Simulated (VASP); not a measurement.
Wanted: the native input for a VASP 6.6.1 run.

| Item | Value |
| --- | --- |
| Task | single point |
| Functional | LDA |
| Potentials or basis | VASP PAW PBE potentials, release 64 (Lu, Be) |
| Cutoff | 600 eV |
| k mesh | 6 × 6 × 6 |
| Occupations | methfessel-paxton, width 0.05 eV |
| Spin | no spin polarisation |
| Dipole correction | no |
| Further INCAR settings | ALGO = Normal; EDIFF = 1e-06; NBANDS = 24 |

The structure of LuBe3 lies in POSCAR:

```
LuBe3
1.0
    3.7622804165      0.0000000000      0.0000000000
    0.0000000000      3.7622804165      0.0000000000
    0.0000000000      0.0000000000      3.7622804165
Lu Be
1 3
Direct
    0.0000000000      0.0000000000      0.0000000000
    0.0000000000      0.5000000000      0.5000000000
    0.5000000000      0.0000000000      0.5000000000
    0.5000000000      0.5000000000      0.0000000000
```

The input as run:

INCAR

```
SYSTEM = LuBe3
ALGO     = Normal         ! electronic algorithm
EDIFF    = 1E-6           ! SCF threshold, eV
ENCUT    = 600            ! plane-wave cutoff, eV
GGA      = CA             ! functional
GGA_COMPAT= .False.      
ISIF     = 2              ! what is computed and relaxed
ISMEAR   = 1              ! smearing method
LASPH    = .True.         ! aspherical terms in the spheres
LCHARG   = .False.        ! write CHGCAR
LREAL    = .False.        ! projectors in reciprocal space
LWAVE    = .False.        ! write WAVECAR
NBANDS   = 24             ! bands
NELM     = 120            ! most SCF steps
PREC     = Accurate       ! precision mode
SIGMA    = 0.05           ! smearing width, eV
```

KPOINTS

```
k-points
0
Gamma
  6 6 6
  0 0 0
```

Potentials or basis: VASP PAW PBE potentials, release 64 (Lu, Be).

Command:

```bash
$ cat potpaw_PBE.64/Lu/POTCAR potpaw_PBE.64/Be/POTCAR > POTCAR
$ mpirun -np 1 vasp_std > vasp.out
```

Results of the run:

The pressure is 0.9 GPa and the band gap on the k mesh is zero (an odd number of electrons rules out a gap without spin polarisation).

Caveat: the PAW data sets were made with another functional, which shifts forces and pressure a little; spin-orbit coupling is left out, which moves the levels of the heavy elements.

Wall time 39 s on 1 thread of Intel(R) Xeon(R) Processor (Emerald Rapids), on a shared host, peak memory 0.18 GiB.
